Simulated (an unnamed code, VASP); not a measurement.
**One calculation of InAs, two programs**

Contents of INCAR:

```
PREC     = Accurate       # precision mode
ENCUT    = 520            # plane-wave cutoff, eV
EDIFF    = 1E-6           # SCF threshold, eV
ISMEAR   = -1             # smearing method
SIGMA    = 0.05           # smearing width, eV
LREAL    = F              # projectors in reciprocal space
LASPH    = T              # aspherical terms in the spheres
NELM     = 60             # most SCF steps
ALGO     = Normal         # electronic algorithm
ISIF     = 2              # what is computed and relaxed
LWAVE    = F              # write WAVECAR
LCHARG   = T              # write CHGCAR
GGA      = PE             # functional
LELF     = T              # ELF
LVHAR    = T            
NBANDS   = 16             # bands
```

KPOINTS

```
Automatic mesh
0
Gamma
  7 7 9
```

File POSCAR:

```
InAs
1.0
    4.7312200000      0.0000000000      0.0000000000
   -2.3656100000      4.0973600000      0.0000000000
    0.0000000000      0.0000000000      2.9108900000
In As
1 1
Direct
   -0.0054930000     -0.0124610000     -0.0164590000
    0.6730470000      0.3362680000      0.0108540000
```

Contents of input.yaml:

```yaml
crystal:
  lattice:
    - [4.73122, 0.0, 0.0]
    - [-2.36561, 4.09736, 0.0]
    - [0.0, 0.0, 2.91089]
  atoms:
    - { symbol: In, position: [-0.005493, -0.012461, -0.016459] }
    - { symbol: As, position: [0.673047, 0.336268, 0.010854] }
hamiltonian:
  xc: pbe
  pseudopotentials: { kind: paw }
kpoints:
  mp_grid: { grid: [7, 7, 9] }
scf:
  occupations: { method: fermi_dirac, width: 0.05 }
output:
  forces: true
  stress: true
  eigenvalues: true
```

Change from the starting cell: atoms moved at random, drawn with an rms of 0.05 Å.

Alike in both runs: task single point; functional PBE; k mesh 7 × 7 × 9; occupations fermi-dirac, width 0.05 eV; no spin polarisation.

|  | VASP | unnamed code |
| --- | --- | --- |
| version | VASP 6.6.1 | unnamed code |
| potentials or method | VASP PAW PBE potentials, release 64 (In_d, As) | unnamed-code PAW |
| plane-wave cutoff (eV) | 520 | 420 |
| valence electrons in the cell | 18 | 28 |

```tsv
	VASP	unnamed code	unnamed code less VASP
gap on the k mesh at the Fermi level (eV)	none	none	-
pressure (GPa)	2.1	2.1	-0.03
traceless stress, the component that is largest in VASP (GPa)	-1.69	-1.70	-0.008
rms of the force components (eV/Å)	0.232	0.232	-0.0009
```

Atom by atom the forces differ by 0.001 eV/Å (rms over components). A gap of «none» marks a metal or a gap that the smearing closes. VASP's potentials hold 18 valence electrons a cell and the unnamed code's 28, so a difference there can come from the potentials and not from the codes.

Run times:

|  | VASP | unnamed code |
| --- | --- | --- |
| wall time | not given | 11 s |
| run on | 1 core | 2 threads |
| processor | AMD EPYC 7R13 | Arm Neoverse V1 |
| launch command | `mpirun -np 1 vasp_std > vasp.out` | `dft run input.yaml --threads 2 --pin off --max-ram 5632MiB --backend cpu --events-out ev --progress --plain --runs-dir out` |

Each run was timed once on a shared host, so it is rough. A time includes anything else that the run computed. The unnamed code was a development build. These times show the scale of the cost.
